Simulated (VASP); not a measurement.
Runs of VASP 6.6.1 on CsSnBr3. It takes space group Pm-3m (No. 221, cubic). Conventional cell: a = 5.839 Å, b = 5.839 Å, c = 5.839 Å, α = 90.00°, β = 90.00°, γ = 90.00°. Cs (site symmetry m-3m) has 12 Br at 4.13 Å and 8 Sn at 5.06 Å within 5.4 Å. Within 3.8 Å of Sn (site symmetry m-3m) lie 6 Br at 2.92 Å. Within 3.8 Å of Br (site symmetry 4/mmm) lie 2 Sn at 2.92 Å. 

```csv
level,cutoff (eV),gap on the mesh (eV),pressure (GPa)
BLYP,500,3.33,(b)
RPBE,500,3.29,1.5
r2SCAN,550,3.49,-0.5
revPBE,500,3.29,1.2
PBEsol,500,3.23,(a)
```

Alike in all rows: task single point; potentials or basis VASP PAW PBE potentials, release 64 (Cs_sv, Sn_d, Br); no spin polarisation; cell as given; k mesh 3 × 3 × 3; smearing gaussian 0.01 eV.

Fill in the values left out.

(a) -1.2; (b) 1.7.

Caveats: the PAW data sets were made with another functional, which shifts forces and pressure a little; spin-orbit coupling is left out, which moves the levels of the heavy elements; an odd mesh through Γ misses points on the zone boundary, where band edges can lie.

A k mesh can miss the band edges, and the runs leave out spin-orbit coupling on Br, Cs, Sn.

Wall times with 5 atoms in the input: revPBE single point, 21 s; PBEsol single point, 23 s; RPBE single point, 23 s; BLYP single point, 46 s; r2SCAN single point, 74 s. They ran on one MPI rank of Intel Xeon Platinum 8488C (Sapphire Rapids). The times give a sense of scale, and aren't a controlled comparison. The hosts were shared with other jobs, which can slow a run.
